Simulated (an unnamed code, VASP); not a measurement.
**ZrNb2N3 in VASP and in the unnamed code**

```
CELL_PARAMETERS angstrom
3.94499 0.00000 0.00000
-1.97250 3.41646 0.00000
0.00000 0.00000 5.83212
ATOMIC_POSITIONS crystal
Zr 0.00000 0.00000 0.78866
Nb 0.33333 0.66667 0.24408
Nb 0.33333 0.66667 0.64195
N 0.52225 0.47775 0.02317
N 0.52225 0.04450 0.02317
N 0.95550 0.47775 0.02317
```

Alike in both runs: task relaxation of cell and atoms; functional PBE; k mesh 4 × 4 × 2; occupations gaussian, width 0.15 eV; no spin polarisation.

|  | VASP | unnamed code |
| --- | --- | --- |
| version | VASP 6.6.1 | unnamed code |
| potentials or method | VASP PAW PBE potentials, release 64 (Zr_sv, Nb_sv, N_h) | scalar-relativistic, plane waves, PAW |
| plane-wave cutoff (eV) | 1330 | 420 |
| valence electrons in the cell | 53 | 53 |

```tsv
	VASP	unnamed code	unnamed code less VASP
gap on the k mesh at the Fermi level, each at its own relaxed structure (eV)	none	none	-
relaxed volume (Å³/atom)	20.09	20.19	+0.105
relaxed length of the cell vector where the two differ most in proportion (Å)	5.777	5.818	+0.0416
```

A gap of «none» marks a metal or a gap that the smearing closes.

The k mesh is coarse, so the values compare programs but aren't converged. Noted on VASP's run: the volume moved by over 15 %.

Time and hardware:

- unnamed code: 23 s of wall time on 1 thread of an Intel Xeon 6975P-C (Granite Rapids), started by `dft run input.yaml --threads 1 --pin off --max-ram 2560MiB --backend cpu --events-out ev --progress --plain --runs-dir out`.

Each time is that of a single run on a shared host, so it is rough. The unnamed code's time covers its whole relaxation, of 16 steps. The unnamed code was a development build. These times show the scale of the cost.
